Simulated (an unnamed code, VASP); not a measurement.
# TaAs in VASP and in the unnamed code

```xyz
2
Lattice="0.0000 2.6199 2.6199 2.6199 0.0000 2.6199 2.6199 2.6199 0.0000" Properties=species:S:1:pos:R:3 pbc="T T T"
Ta    2.6199    2.6199    2.6199
As    0.0000    0.0000    0.0000
```

Alike in both runs: task relaxation of cell and atoms; functional r2SCAN; k mesh 14 × 14 × 14; occupations gaussian, width 0.1 eV; no spin polarisation.

|  | VASP | unnamed code |
| --- | --- | --- |
| version | VASP 6.6.1 | unnamed code |
| potentials or method | VASP PAW PBE potentials, release 64 (Ta_pv, As) | scalar-relativistic, plane waves, PAW |
| plane-wave cutoff (eV) | 600 | 500 |
| valence electrons in the cell | 16 | 28 |

```csv
,VASP,unnamed code,unnamed code less VASP
"gap on the k mesh at the Fermi level, each at its own relaxed structure (eV)",none,none,-
relaxed volume (Å³/atom),18.02,17.98,-0.041
relaxed length of the cell vector where the two differ most in proportion (Å),3.708,3.705,-0.0028
```

VASP's potentials were made for PBE, not for r2SCAN. A gap of «none» marks a metal or a gap that the smearing closes. VASP's potentials hold 16 valence electrons a cell and the unnamed code's 28, so a difference there can come from the potentials and not from the codes.

Neither program's run includes spin-orbit coupling. Noted on VASP's run: too few bands were computed for a metal, which touches its energy and stress.

Run times:

- unnamed code: 21 s of wall time on 2 threads of an Intel Xeon at 2.5 GHz (Skylake/Cascade Lake), started by `dft run input.yaml --threads 2 --pin off --max-ram 5120MiB --backend cpu --events-out ev --progress --plain --runs-dir out`.

Each time is that of a single run on a shared host, so it is rough. The unnamed code's time covers its whole relaxation, of 2 steps. The unnamed code was a development build.
